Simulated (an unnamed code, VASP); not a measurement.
# SiO2 in VASP and in the unnamed code

Contents of INCAR:

```
PREC     = Accurate       # precision mode
ENCUT    = 520            # plane-wave cutoff, eV
EDIFF    = 1E-6           # SCF threshold, eV
ISMEAR   = -1             # smearing method
SIGMA    = 0.02           # smearing width, eV
LREAL    = False          # projectors in reciprocal space
LASPH    = True           # aspherical terms in the spheres
NELM     = 100            # most SCF steps
ALGO     = Normal         # electronic algorithm
ISIF     = 2              # what is computed and relaxed
LWAVE    = False          # write WAVECAR
LCHARG   = False          # write CHGCAR
GGA      = PE             # functional
NBANDS   = 15             # bands
```

Contents of KPOINTS:

```
regular mesh
0
Gamma
  10 10 10
```

POSCAR

```
SiO2
1.0
    0.0000000000      2.3277923538      2.2641691993
    2.3277923538      0.0000000000      2.2641691993
    2.3277923538      2.3277923538      0.0000000000
Si O
1 2
Direct
    0.0000000000      0.0000000000      0.0000000000
    0.2500000000      0.2500000000      0.2500000000
    0.7500000000      0.7500000000      0.7500000000
```

Input for the unnamed code:

```yaml
crystal:
  lattice:
    - [0.0, 2.3277923538, 2.2641691993]
    - [2.3277923538, 0.0, 2.2641691993]
    - [2.3277923538, 2.3277923538, 0.0]
  atoms:
    - { symbol: Si, position: [0.0, 0.0, 0.0] }
    - { symbol: O, position: [0.25, 0.25, 0.25] }
    - { symbol: O, position: [0.75, 0.75, 0.75] }
kpoints:
  mp_grid: { grid: [10, 10, 10] }
  band_path:
    path:
      - [0.0, 0.0, 0.0]
      - [0.5, 0.0, 0.5]
      - [0.625, 0.25, 0.625]
      - [0.375, 0.375, 0.75]
      - [0.5, 0.5, 0.5]
      - [0.5, 0.25, 0.75]
    npoints: 1
hamiltonian:
  xc: pbe
scf:
  occupations: { method: fermi_dirac, width: 0.02 }
  n_extra_bands: 4
output:
  forces: true
  stress: true
  eigenvalues: true
```

Change from the starting cell: biaxial_xy strain +2.8%.

Alike in both runs: task single point; functional PBE; k mesh 10 × 10 × 10; occupations fermi-dirac, width 0.02 eV; no spin polarisation.

```csv
,VASP,unnamed code
version,VASP 6.6.1,unnamed code
potentials or method,"VASP PAW PBE potentials, release 64 (Si, O)","plane waves, PAW"
plane-wave cutoff (eV),520,420
valence electrons in the cell,16,16
```

```tsv
	VASP	unnamed code	unnamed code less VASP
gap on the k mesh at the Fermi level (eV)	1.20	1.22	+0.020
pressure (GPa)	-4.7	-5.1	-0.37
traceless stress, the component that is largest in VASP (GPa)	17.93	17.96	+0.028
```

Time and hardware:

|  | VASP | unnamed code |
| --- | --- | --- |
| wall time | not given | 0.69 s |
| run on | 1 core | 4 threads |
| processor | Intel Xeon Platinum 8488C (Sapphire Rapids) | not recorded |
| launch command | `mpirun -np 1 vasp_std > vasp.out` | `dft run input.yaml --threads 4 --pin off --max-ram 3686MiB --backend cpu --events-out ev --progress --plain --runs-dir out` |

Each time is that of a single run on a shared host, so it is rough. A run may also have computed things that aren't shown. The unnamed code was a development build.
